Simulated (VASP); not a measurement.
# Ge (I4_1/amd) in VASP: notebook, part 2 of 2

VASP 6.6.1. The steps go on from the part before.

### 3 Single point, PBEsol

Input file INCAR:

```
SYSTEM = Ge
PREC = Accurate
ENCUT = 500
EDIFF = 1E-6
ISMEAR = 0
SIGMA = 0.01
LREAL = .FALSE.
LASPH = .TRUE.
NELM = 120
ALGO = Normal
ISIF = 2
LWAVE = .FALSE.
LCHARG = .TRUE.
GGA = PS
LELF = .TRUE.
LVHAR = .TRUE.
NBANDS = 21
GGA_COMPAT = .FALSE.
```

Input file KPOINTS:

```
regular mesh
0
G
  10 10 10
  0 0 0
```

Input file POSCAR:

```
Ge
1.0
    0.0000000000      2.8861091025      2.8005854711
    2.8861091025      0.0000000000      2.8005854711
    2.8861091025      2.8861091025      0.0000000000
Ge
2
Direct
    0.0000000000      0.0000000000      0.0000000000
    0.2500000000      0.2500000000      0.2500000000
```

Potentials or basis: VASP PAW PBE potentials, release 64 (Ge_d).

Launch:

```console
$ cat potpaw_PBE.64/Ge_d/POTCAR > POTCAR
$ mpirun -np 1 vasp_std > vasp.out
```

OUTCAR:

```text
SYSTEM = Ge
   PREC = Accurate
   ENCUT = 500
   EDIFF = 1E-6
   ISMEAR = 0
   LREAL = .FALSE.
   LASPH = .TRUE.
   NELM = 120
   ISIF = 2
   GGA = PS

 ion  position               nearest neighbor table
   1  0.000  0.000  0.000-   2 2.48   2 2.48   2 2.48   2 2.48
   2  0.250  0.250  0.250-   1 2.48   1 2.48   1 2.48   1 2.48

  LATTYP: Found a body centered tetragonal cell.
 ALAT       =     4.0815746352
 C/A-ratio  =     1.3723063873

  Lattice vectors:

 A1 = (   0.0000000000,  -2.8861091025,  -2.8005854711)
 A2 = (   0.0000000000,   2.8861091025,  -2.8005854711)
 A3 = (   2.8861091025,   0.0000000000,   2.8005854711)

Analysis of symmetry for initial positions (statically):
=====================================================================
 Subroutine PRICEL returns:
 Original cell was already a primitive cell.

 Routine SETGRP: Setting up the symmetry group for a
 body centered tetragonal supercell.

 Subroutine GETGRP returns: Found 16 space group operations
 (whereof  8 operations were pure point group operations)
 out of a pool of 16 trial point group operations.

The static configuration has the point symmetry D_2d.
 The point group associated with its full space group is D_4h.

Analysis of symmetry for dynamics (positions and initial velocities):
=====================================================================
 Subroutine PRICEL returns:
 Original cell was already a primitive cell.

 Routine SETGRP: Setting up the symmetry group for a
 body centered tetragonal supercell.

 Subroutine GETGRP returns: Found 16 space group operations
 (whereof  8 operations were pure point group operations)
 out of a pool of 16 trial point group operations.

The dynamic configuration has the point symmetry D_2d.
 The point group associated with its full space group is D_4h.

 Subroutine INISYM returns: Found 16 space group operations
 (whereof  8 operations are pure point group operations),
 and found     1 'primitive' translations

[... 104 lines left out ...]
   PSTRESS=    0.0 pullay stress
   NELECT =      28.0000    total number of electrons
   NUPDOWN=      -1.0000    fix difference up-down
   EMIN   =  10.00;   EMAX   =-10.00  energy-range for DOS
   EFERMI =   0.00;   METHOD = LEGACY
   ISMEAR =     0;   SIGMA  =   0.01  broadening in eV -4-tet -1-fermi 0-gaus
   EFERMI_NEDOS =   21; number of points for ismear=-14 and -15
   IALGO  =     38    algorithm
   IMIX   =      4    mixing-type and parameters
     AMIX     =   0.40;   BMIX     =  1.00
     AMIX_MAG =   1.60;   BMIX_MAG =  1.00
  volume/ion in A,a.u.               =      23.33       157.42
  Fermi-wavevector in a.u.,A,eV,Ry     =   1.380891  2.609506 25.944405  1.906860
  Thomas-Fermi vector in A             =   2.505726
   LORBIT       =      0    0 simple, 1 ext, 2 COOP (PROOUT), +10 PAW based schemes
   GGA     = PS    functional components
   LHFCALC =     F    Hartree Fock is set to
   AEXX    =    0.0000 exact exchange contribution
   IVDW    =     0    specifies the selected vdW correction
   LEPSILON=     F    determine dielectric tensor
   LRPA    =     F    only Hartree local field effects (RPA)
 non-spin polarized calculation
 Gauss-broadening in eV      SIGMA  =   0.01
  energy-cutoff  :      500.00
  volume of cell :       46.66
 maximum number of plane-waves:      1219
 NGX is ok and might be reduce to    30

 number of electron      28.0000007 magnetization

 Free energy of the ion-electron system (eV)
  ---------------------------------------------------
  ext. energy  EPLUGINS =         0.00000000
  ---------------------------------------------------
  free energy    TOTEN  =        -9.86101420 eV

  energy without entropy =       -9.86101420  energy(sigma->0) =       -9.86101420

 E-fermi :   4.5476     XC(G=0):  -9.9878

 val. band max:        4.5023636874   @ k =   0.0000   0.0000   0.0000
 cond. band min:       4.5933281289   @ k =   0.5000   0.0000   0.0000
 fundamental gap:      0.0909644414
 Fermi energy:         4.5476285991

 k-point     1 :       0.0000    0.0000    0.0000
  band No.  band energies     occupation
      1     -20.1514      2.00000
      2     -20.1448      2.00000
      3     -20.1448      2.00000
      4     -20.1137      2.00000
      5     -20.1117      2.00000
      6     -19.9209      2.00000
[... 565 lines left out ...]
     20      16.0776      0.00000
     21      16.1031      0.00000

 [... further k-points ...]
[... 5 lines left out ...]
  --------------------------------------------------------------------------------------
  -------------------------------------------------------------------------------------
  Total       -0.7179419     -0.7179419     -0.1397475      0.0000000      0.0000000      0.0000000
  in kB      -24.6544649    -24.6544649     -4.7989966      0.0000000      0.0000000      0.0000000
  external PRESSURE =     -18.0359754 kB  Pullay stress =       0.0000000 kB

 VOLUME and BASIS-vectors are now :
 -----------------------------------------------------------------------------
  energy-cutoff  :      500.00
  volume of cell :       46.66
      direct lattice vectors                 reciprocal lattice vectors
     0.000000000  2.886109102  2.800585471    -0.173243624  0.173243624  0.178534098
     2.886109102  0.000000000  2.800585471     0.173243624 -0.173243624  0.178534098
     2.886109102  2.886109102  0.000000000     0.173243624  0.173243624 -0.178534098

 POSITION                                       TOTAL-FORCE (eV/Angst)
 -----------------------------------------------------------------------------------
      0.00000      0.00000      0.00000         0.000000      0.000000      0.000000
      1.44305      1.44305      1.40029        -0.000000     -0.000000      0.000000
 -----------------------------------------------------------------------------------
    total drift:                                0.000000      0.000000      0.000000

  FREE ENERGIE OF THE ION-ELECTRON SYSTEM (eV)
  ---------------------------------------------------
  free  energy   TOTEN  =        -9.8610141998 eV

  energy  without entropy=       -9.8610141998  energy(sigma->0) =       -9.86101420
```

stdout:

```text
POSCAR found type information on POSCAR Ge
 POSCAR found :  1 types and       2 ions
 scaLAPACK will be used
 -----------------------------------------------------------------------------
|                                                                             |
|                                                                             |
|     You enforced a specific xc type in the INCAR file but a different       |
|     I HOPE YOU KNOW WHAT YOU ARE DOING!                                     |
|                                                                             |
 -----------------------------------------------------------------------------

 LDA part: xc-table for (Slater+PW92), standard interpolation
 POSCAR, INCAR and KPOINTS ok, starting setup
 FFT: planning ... GRIDC
 FFT: planning ... GRID_SOFT
 FFT: planning ... GRID
 WAVECAR not read
 entering main loop
```

Run time: 100 s. Hardware: 1 thread of Intel Xeon (Emerald Rapids), shared host; peak memory 0.21 GiB.

What came out:

```
Free energy            : -9.8610 eV
Pressure               : -1.8 GPa
Band gap on the k mesh : 0.09 eV (least direct gap 0.22 eV)
```

Caveat: the PAW data sets were made with another functional, which shifts forces and pressure a little. A k mesh can miss the band edges.
